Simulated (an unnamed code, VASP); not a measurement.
# Pt in VASP and in the unnamed code

The input POSCAR:

```
Pt
1.0
    0.0000000000      1.9613408845      1.9613408845
    1.9613408845      0.0000000000      1.9613408845
    1.9613408845      1.9613408845      0.0000000000
Pt
1
Direct
    0.0000000000      0.0000000000      0.0000000000
```

File INCAR.step1:

```
SYSTEM = Pt
  PREC = Accurate
  ENCUT = 600
  ISMEAR = -1
  SIGMA = 0.1
  LREAL = .FALSE.
  LASPH = .TRUE.
  NELM = 100
  GGA = PE
  ALGO = Normal
  EDIFF = 1E-4
  LWAVE = .TRUE.
  LCHARG = .FALSE.
```

Contents of INCAR.step2:

```
SYSTEM = Pt
  PREC = Accurate
  ENCUT = 600
  EDIFF = 1E-6
  ISMEAR = -1
  SIGMA = 0.1
  LREAL = .FALSE.
  LASPH = .TRUE.
  NELM = 100
  ALGO = Normal
  ISIF = 3
  LWAVE = .FALSE.
  LCHARG = .FALSE.
  METAGGA = R2SCAN
  LMIXTAU = .TRUE.
  IBRION = 2
  NSW = 60
  EDIFFG = -0.005
  ISTART = 1
```

Contents of KPOINTS:

```
regular mesh
0
G
  19 19 19
  0 0 0
```

Input for the unnamed code:

```yaml
crystal:
  lattice:
    - [0.0, 1.9613408845, 1.9613408845]
    - [1.9613408845, 0.0, 1.9613408845]
    - [1.9613408845, 1.9613408845, 0.0]
  atoms:
    - { symbol: Pt, position: [0.0, 0.0, 0.0] }
kpoints:
  mp_grid: { grid: [19, 19, 19] }
scf:
  occupations: { method: fermi_dirac, width: 0.1 }
hamiltonian:
  xc: r2scan
  pseudopotentials: { kind: paw }
output:
  forces: true
  stress: true
relax:
  f_tol: 0.005
  max_steps: 40
  cell: {}
```

Alike in both runs: task relaxation of cell and atoms; functional r2SCAN; k mesh 19 × 19 × 19; occupations fermi-dirac, width 0.1 eV; no spin polarisation.

|  | VASP | unnamed code |
| --- | --- | --- |
| version | VASP 6.6.1 | unnamed code |
| potentials or method | VASP PAW PBE potentials, release 64 (Pt) | PAW with the unnamed code's default frozen-core files, scalar-relativistic |
| plane-wave cutoff (eV) | 600 | 500 |
| valence electrons in the cell | 10 | 18 |

```tsv
	VASP	unnamed code	unnamed code less VASP
relaxed volume (Å³/atom)	15.35	15.31	-0.041
relaxed length of the cell vector where the two differ most in proportion (Å)	2.790	2.787	-0.0025
```

VASP's potentials were made for PBE, not for r2SCAN. VASP's potentials hold 10 valence electrons a cell and the unnamed code's 18, so a difference there can come from the potentials and not from the codes.

Neither program's run includes spin-orbit coupling.

Run times:

- unnamed code: 9 s of wall time on 2 threads of an Intel Xeon Platinum 8488C (Sapphire Rapids), started by `dft run input.yaml --threads 2 --pin off --max-ram 4096MiB --backend cpu --events-out ev --progress --plain --runs-dir out`.

Each time is that of a single run on a host shared with other jobs, which can slow it. The unnamed code's time covers its whole relaxation, of 5 steps. The unnamed code was a development build. These times show the scale of the cost.
